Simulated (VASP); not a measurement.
# PdSO in VASP: single point with r2SCAN

Aim: the single point of PdSO with r2SCAN.

All numbers are computed with VASP 6.6.1; they aren't measurements. Logs are shortened: lines on timing, memory, paths and dates and some standing lists are left out, and cuts for length are marked.

### 1 The cell of the first run

The cell holds a slab with vacuum, 3 atoms: a = 3.896 Å, b = 3.896 Å, c = 32.000 Å, α = 90.00°, β = 90.00°, γ = 120.00°.

### 2 Single point, r2SCAN

Contents of POSCAR:

```
PdSO
1.0
    3.8963887932      0.0000000000      0.0000000000
   -1.9481943966      3.3743716780      0.0000000000
    0.0000000000      0.0000000000     32.0000000000
Pd O S
1 1 1
Direct
    0.0000000000      0.0000000000      0.4968430533
    0.3333333333      0.6666666667      0.5269334437
    0.3333333333      0.6666666667      0.4762235031
```

Contents of INCAR.step1:

```
SYSTEM = PdSO
  ALGO = Normal
  DIPOL = 0.5 0.5 0.500
  EDIFF = 1E-5
  ENCUT = 580
  GGA = PE
  GGA_COMPAT = .False.
  IDIPOL = 3
  ISMEAR = 0
  LASPH = .True.
  LCHARG = .False.
  LDIPOL = .True.
  LREAL = .False.
  LWAVE = .True.
  NBANDS = 18
  NELM = 120
  NELMDL = -8
  PREC = Accurate
  SIGMA = 0.1
```

Contents of INCAR.step2:

```
SYSTEM = PdSO
  ALGO = Normal
  DIPOL = 0.5 0.5 0.500
  EDIFF = 1E-6
  ENCUT = 580
  GGA_COMPAT = .False.
  IDIPOL = 3
  ISIF = 2
  ISMEAR = 0
  ISTART = 1
  LASPH = .True.
  LCHARG = .True.
  LDIPOL = .True.
  LELF = .True.
  LMIXTAU = .True.
  LREAL = .False.
  LVACPOTAV = .True.
  LVHAR = .True.
  LWAVE = .False.
  METAGGA = R2SCAN
  NBANDS = 18
  NELM = 120
  PREC = Accurate
  SIGMA = 0.1
```

Contents of KPOINTS:

```
k-points
0
Gamma
  12 12 1
  0 0 0
```

Potentials or basis: VASP PAW PBE potentials, release 64 (Pd, O, S).

Launch:

```
$ cat potpaw_PBE.64/Pd/POTCAR potpaw_PBE.64/O/POTCAR potpaw_PBE.64/S/POTCAR > POTCAR
$ cp INCAR.step1 INCAR
$ mpirun -np 1 vasp_std > vasp.out
$ cp INCAR.step2 INCAR
$ mpirun -np 1 vasp_std > vasp.out
```

OUTCAR:

```text
SYSTEM = PdSO
   EDIFF = 1E-6
   ENCUT = 580
   ISIF = 2
   ISMEAR = 0
   ISTART = 1
   LASPH = .True.
   LREAL = .False.
   METAGGA = R2SCAN
   NELM = 120
   PREC = Accurate

 ion  position               nearest neighbor table
   1  0.000  0.000  0.497-   3 2.34   3 2.34   3 2.34   2 2.45   2 2.45   2 2.45
   2  0.333  0.667  0.527-   3 1.62   1 2.45   1 2.45   1 2.45
   3  0.333  0.667  0.476-   2 1.62   1 2.34   1 2.34   1 2.34

  LATTYP: Found a hexagonal cell.
 ALAT       =     3.8963887932
 C/A-ratio  =     8.2127327888

  Lattice vectors:

 A1 = (   3.8963887932,   0.0000000000,   0.0000000000)
 A2 = (  -1.9481943966,   3.3743716780,   0.0000000000)
 A3 = (   0.0000000000,   0.0000000000,  32.0000000000)

Analysis of symmetry for initial positions (statically):
=====================================================================
 Subroutine PRICEL returns:
 Original cell was already a primitive cell.

 Routine SETGRP: Setting up the symmetry group for a
 hexagonal supercell.

 Subroutine GETGRP returns: Found  6 space group operations
 (whereof  6 operations were pure point group operations)
 out of a pool of 24 trial point group operations.

The static configuration has the point symmetry C_3v.

Analysis of symmetry for dynamics (positions and initial velocities):
=====================================================================
 Subroutine PRICEL returns:
 Original cell was already a primitive cell.

 Routine SETGRP: Setting up the symmetry group for a
 hexagonal supercell.

 Subroutine GETGRP returns: Found  6 space group operations
 (whereof  6 operations were pure point group operations)
 out of a pool of 24 trial point group operations.

The dynamic configuration has the point symmetry C_3v.

 Subroutine INISYM returns: Found  6 space group operations
 (whereof  6 operations are pure point group operations),
 and found     1 'primitive' translations

----------------------------------------------------------------------------------------

                                     Primitive cell

  volume of cell :     420.7316

  direct lattice vectors                    reciprocal lattice vectors
     3.896388793  0.000000000  0.000000000     0.256647900  0.148175734  0.000000000
    -1.948194397  3.374371678  0.000000000     0.000000000  0.296351468  0.000000000
     0.000000000  0.000000000 32.000000000     0.000000000  0.000000000  0.031250000

  length of vectors
     3.896388793  3.896388793 32.000000000     0.296351468  0.296351468  0.031250000

  position of ions in fractional coordinates (direct lattice)
     0.000000000  0.000000000  0.496843053
     0.333333333  0.666666667  0.526933444
     0.333333333  0.666666667  0.476223503

  ion indices of the primitive-cell ions
   primitive index   ion index
                 1           1
                 2           2
                 3           3

----------------------------------------------------------------------------------------

 KPOINTS: k-points

Automatic generation of k-mesh.
 Grid dimensions read from file:
 generate k-points for:   12   12    1

 Generating k-lattice:

  Cartesian coordinates                     Fractional coordinates (reciprocal lattice)
     0.021387325  0.012347978  0.000000000     0.083333333 -0.000000000  0.000000000
     0.000000000  0.024695956  0.000000000     0.000000000  0.083333333  0.000000000
     0.000000000  0.000000000  0.031250000     0.000000000  0.000000000  1.000000000

  Length of vectors
     0.024695956  0.024695956  0.031250000

  Shift w.r.t. Gamma in fractional coordinates (k-lattice)
     0.000000000  0.000000000  0.000000000

 Subroutine IBZKPT returns following result:
 ===========================================

 Found     19 irreducible k-points:

 Following reciprocal coordinates:
            Coordinates               Weight
  0.000000  0.000000  0.000000      1.000000
  0.083333 -0.000000  0.000000      6.000000
  0.166667 -0.000000  0.000000      6.000000
  0.250000 -0.000000  0.000000      6.000000
  0.333333 -0.000000  0.000000      6.000000
  0.416667 -0.000000  0.000000      6.000000
[... 11 lines left out ...]
  0.333333  0.250000  0.000000     12.000000
  0.333333  0.333333  0.000000      2.000000
   k-points           NKPTS =     19   k-points in BZ     NKDIM =     19   number of bands    NBANDS=     18
   number of dos      NEDOS =    301   number of ions     NIONS =      3
   total plane-waves  NPLWV = 258048
   dimension x,y,z NGX =    32 NGY =   32 NGZ =  252
   dimension x,y,z NGXF=    64 NGYF=   64 NGZF=  504
   ions per type =               1   1   1
   NGX,Y,Z   is equivalent  to a cutoff of  13.65, 13.65, 13.09 a.u.
   NGXF,Y,Z  is equivalent  to a cutoff of  27.31, 27.31, 26.18 a.u.
 SYSTEM =  PdSO
   PREC   = accura    normal or accurate (medium, high low for compatibility)
   ISTART =      1    job   : 0-new  1-cont  2-samecut
   ICHARG =      0    charge: 1-file 2-atom 10-const
   ISPIN  =      1    spin polarized calculation?
   LNONCOLLINEAR =      F non collinear calculations
   LSORBIT =      F    spin-orbit coupling
   LASPH  =      T    aspherical Exc in radial PAW
   ENCUT  =  580.0 eV  42.63 Ry    6.53 a.u.   7.65  7.65 62.84*2*pi/ulx,y,z
   NELM   =    120;   NELMIN=  2; NELMDL=  0     # of ELM steps
   EDIFF  = 0.1E-05   stopping-criterion for ELM
   LREAL  =      F    real-space projection
   EDIFFG = 0.1E-04   stopping-criterion for IOM
   NSW    =      0    number of steps for IOM
   IBRION =     -1    ionic relax: 0-MD 1-quasi-New 2-CG
   NFREE  =      0    steps in history (QN), initial steepest desc. (CG)
   ISIF   =      2    stress and relaxation
   ISYM   =      2    0-nonsym 1-usesym 2-fastsym
   POTIM  = 0.5000    time-step for ionic-motion
   TEBEG  =    0.0;   TEEND  =   0.0 temperature during run
   PSTRESS=    0.0 pullay stress
   NELECT =      22.0000    total number of electrons
   NUPDOWN=      -1.0000    fix difference up-down
   EMIN   =  10.00;   EMAX   =-10.00  energy-range for DOS
   EFERMI =   0.00;   METHOD = LEGACY
   ISMEAR =     0;   SIGMA  =   0.10  broadening in eV -4-tet -1-fermi 0-gaus
   EFERMI_NEDOS =   21; number of points for ismear=-14 and -15
   IALGO  =     38    algorithm
   IMIX   =      4    mixing-type and parameters
     AMIX     =   0.40;   BMIX     =  1.00
     AMIX_MAG =   1.60;   BMIX_MAG =  1.00
  volume/ion in A,a.u.               =     140.24       946.41
  Fermi-wavevector in a.u.,A,eV,Ry     =   0.612182  1.156857  5.099014  0.374767
  Thomas-Fermi vector in A             =   1.668377
   LORBIT       =      0    0 simple, 1 ext, 2 COOP (PROOUT), +10 PAW based schemes
   METAGGA = R2SCAN    functional components
   LHFCALC =     F    Hartree Fock is set to
   AEXX    =    0.0000 exact exchange contribution
   IVDW    =     0    specifies the selected vdW correction
   LEPSILON=     F    determine dielectric tensor
   LRPA    =     F    only Hartree local field effects (RPA)
 non-spin polarized calculation
 Gauss-broadening in eV      SIGMA  =   0.10
  energy-cutoff  :      580.00
  volume of cell :      420.73
 maximum number of plane-waves:     13451
 NGX is ok and might be reduce to    32
   NGX = 15   NGY = 15   NGZ =125

 number of electron      22.0000004 magnetization

 dipolmoment           0.000000      0.000000      0.098942 electrons x Angstroem

 Free energy of the ion-electron system (eV)
  ---------------------------------------------------
  ext. energy  EPLUGINS =         0.00000000
  ---------------------------------------------------
  free energy    TOTEN  =       -36.95794488 eV

  energy without entropy =      -36.94584587  energy(sigma->0) =      -36.95189537

 E-fermi :  -3.3302     XC(G=0):  -1.5131

 val. band max:       -3.5044976374   @ k =   0.0833   0.0833   0.0000
 cond. band min:      -3.2630038051   @ k =   0.2500   0.2500   0.0000
 fundamental gap:      0.2414938323
 Fermi energy:        -3.3301814547

 k-point     1 :       0.0000    0.0000    0.0000
  band No.  band energies     occupation
      1     -26.2694      2.00000
      2     -17.3941      2.00000
      3     -11.0580      2.00000
      4     -11.0580      2.00000
      5     -10.4018      2.00000
      6      -7.4914      2.00000
[... 10 lines left out ...]
     17       1.6949      0.00000
     18       1.8789      0.00000

 k-point     2 :       0.0833   -0.0000    0.0000
  band No.  band energies     occupation
      1     -26.2624      2.00000
      2     -17.3797      2.00000
      3     -11.0908      2.00000
      4     -11.0168      2.00000
      5     -10.3745      2.00000
      6      -7.5274      2.00000
[... 10 lines left out ...]
     17       1.8094      0.00000
     18       1.9591      0.00000

 k-point     3 :       0.1667   -0.0000    0.0000
  band No.  band energies     occupation
      1     -26.2431      2.00000
      2     -17.3398      2.00000
      3     -11.1645      2.00000
      4     -10.8995      2.00000
      5     -10.3073      2.00000
      6      -7.6208      2.00000
[... 10 lines left out ...]
     17       2.1143      0.00000
     18       2.1931      0.00000

 k-point     4 :       0.2500   -0.0000    0.0000
  band No.  band energies     occupation
      1     -26.2168      2.00000
      2     -17.2837      2.00000
      3     -11.2344      2.00000
      4     -10.7264      2.00000
      5     -10.2263      2.00000
      6      -7.7388      2.00000
[... 10 lines left out ...]
     17       2.4419      0.00000
     18       2.6005      0.00000

 k-point     5 :       0.3333   -0.0000    0.0000
  band No.  band energies     occupation
      1     -26.1906      2.00000
      2     -17.2259      2.00000
      3     -11.2720      2.00000
      4     -10.5343      2.00000
      5     -10.1538      2.00000
      6      -7.8479      2.00000
[... 10 lines left out ...]
     17       2.6746      0.00000
     18       3.0953      0.00000

 k-point     6 :       0.4167   -0.0000    0.0000
  band No.  band energies     occupation
      1     -26.1714      2.00000
      2     -17.1825      2.00000
      3     -11.2782      2.00000
      4     -10.3780      2.00000
      5     -10.1064      2.00000
      6      -7.9232      2.00000
[... 10 lines left out ...]
     17       3.1946      0.00000
     18       3.6073      0.00000

 k-point     7 :       0.5000   -0.0000    0.0000
  band No.  band energies     occupation
      1     -26.1645      2.00000
      2     -17.1664      2.00000
      3     -11.2755      2.00000
      4     -10.3167      2.00000
      5     -10.0907      2.00000
      6      -7.9500      2.00000
[... 10 lines left out ...]
     17       3.9151      0.00000
     18       4.0005      0.00000

 k-point     8 :       0.0833    0.0833    0.0000
  band No.  band energies     occupation
      1     -26.2492      2.00000
      2     -17.3525      2.00000
      3     -11.1415      2.00000
      4     -10.9395      2.00000
      5     -10.3275      2.00000
      6      -7.6016      2.00000
[... 10 lines left out ...]
     17       2.0238      0.00000
     18       2.1160      0.00000
[... 124 lines left out ...]
     17       3.0302      0.00000
     18       3.3153      0.00000

 k-point    15 :       0.3333    0.1667    0.0000
  band No.  band energies     occupation
      1     -26.1646      2.00000
      2     -17.1670      2.00000
      3     -11.1685      2.00000
      4     -10.4221      2.00000
      5     -10.0758      2.00000
      6      -8.1664      2.00000
[... 10 lines left out ...]
     17       3.4659      0.00000
     18       3.8263      0.00000

 k-point    16 :       0.4167    0.1667    0.0000
  band No.  band energies     occupation
      1     -26.1586      2.00000
      2     -17.1531      2.00000
      3     -11.1465      2.00000
      4     -10.3824      2.00000
      5     -10.0624      2.00000
      6      -8.2066      2.00000
[... 10 lines left out ...]
     17       4.1836      0.00000
     18       4.2671      0.00000

 k-point    17 :       0.2500    0.2500    0.0000
  band No.  band energies     occupation
      1     -26.1647      2.00000
      2     -17.1672      2.00000
      3     -11.1255      2.00000
      4     -10.4632      2.00000
      5     -10.0724      2.00000
      6      -8.2167      2.00000
[... 10 lines left out ...]
     17       3.5952      0.00000
     18       3.7264      0.00000

 k-point    18 :       0.3333    0.2500    0.0000
  band No.  band energies     occupation
      1     -26.1552      2.00000
      2     -17.1454      2.00000
      3     -11.0462      2.00000
      4     -10.4394      2.00000
      5     -10.0517      2.00000
      6      -8.3080      2.00000
[... 10 lines left out ...]
     17       4.0830      0.00000
     18       4.4204      0.00000

 k-point    19 :       0.3333    0.3333    0.0000
  band No.  band energies     occupation
      1     -26.1518      2.00000
      2     -17.1375      2.00000
      3     -10.9780      2.00000
      4     -10.4640      2.00000
      5     -10.0454      2.00000
      6      -8.3592      2.00000
[... 10 lines left out ...]
     17       4.5639      0.00000
     18       4.9300      0.00000

------------------------ aborting loop because EDIFF is reached ----------------------------------------

  FORCE on cell =-STRESS in cart. coord.  units (eV):
  Direction    XX          YY          ZZ          XY          YZ          ZX
  --------------------------------------------------------------------------------------
  -------------------------------------------------------------------------------------
  Total       -0.6628976     -0.6628976     -0.9636324      0.0000000      0.0000000      0.0000000
  in kB       -2.5243633     -2.5243633     -3.6695838      0.0000000      0.0000000      0.0000000
  external PRESSURE =      -2.9061035 kB  Pullay stress =       0.0000000 kB

 VOLUME and BASIS-vectors are now :
 -----------------------------------------------------------------------------
  energy-cutoff  :      580.00
  volume of cell :      420.73
      direct lattice vectors                 reciprocal lattice vectors
     3.896388793  0.000000000  0.000000000     0.256647900  0.148175734  0.000000000
    -1.948194397  3.374371678  0.000000000     0.000000000  0.296351468  0.000000000
     0.000000000  0.000000000 32.000000000     0.000000000  0.000000000  0.031250000

 POSITION                                       TOTAL-FORCE (eV/Angst)
 -----------------------------------------------------------------------------------
      0.00000      0.00000     15.89898        -0.000000      0.000000      0.172078
     -0.00000      2.24958     16.86187         0.000000     -0.000000     -0.627590
     -0.00000      2.24958     15.23915        -0.000000      0.000000      0.455512
 -----------------------------------------------------------------------------------
    total drift:                               -0.000000     -0.000000      0.001120

  FREE ENERGIE OF THE ION-ELECTRON SYSTEM (eV)
  ---------------------------------------------------
  free  energy   TOTEN  =       -36.9579448774 eV

  energy  without entropy=      -36.9458458710  energy(sigma->0) =      -36.95189537

 vacuum level on the upper side and lower side of the slab         1.869         0.507
```

Run time: 29 min. Hardware: 1 thread of Intel Xeon 8259CL, shared host; peak memory 0.74 GiB.

What came out:

```yaml
Free_energy: -36.9579 eV
Largest_force: 0.628 eV/Å
Band_gap_on_the_k_mesh: zero (bands 11 and 12 overlap by 0.43 eV)
```

Forces in eV/Å, atoms in the order of the input:
```
Pd   0.000  0.000  0.172
O    0.000  0.000 -0.628
S    0.000  0.000  0.456
```

Caveat: the PAW data sets were made with another functional, which shifts forces and pressure a little.

The gap in the log of VASP goes by the Fermi energy; the results here count the filled bands.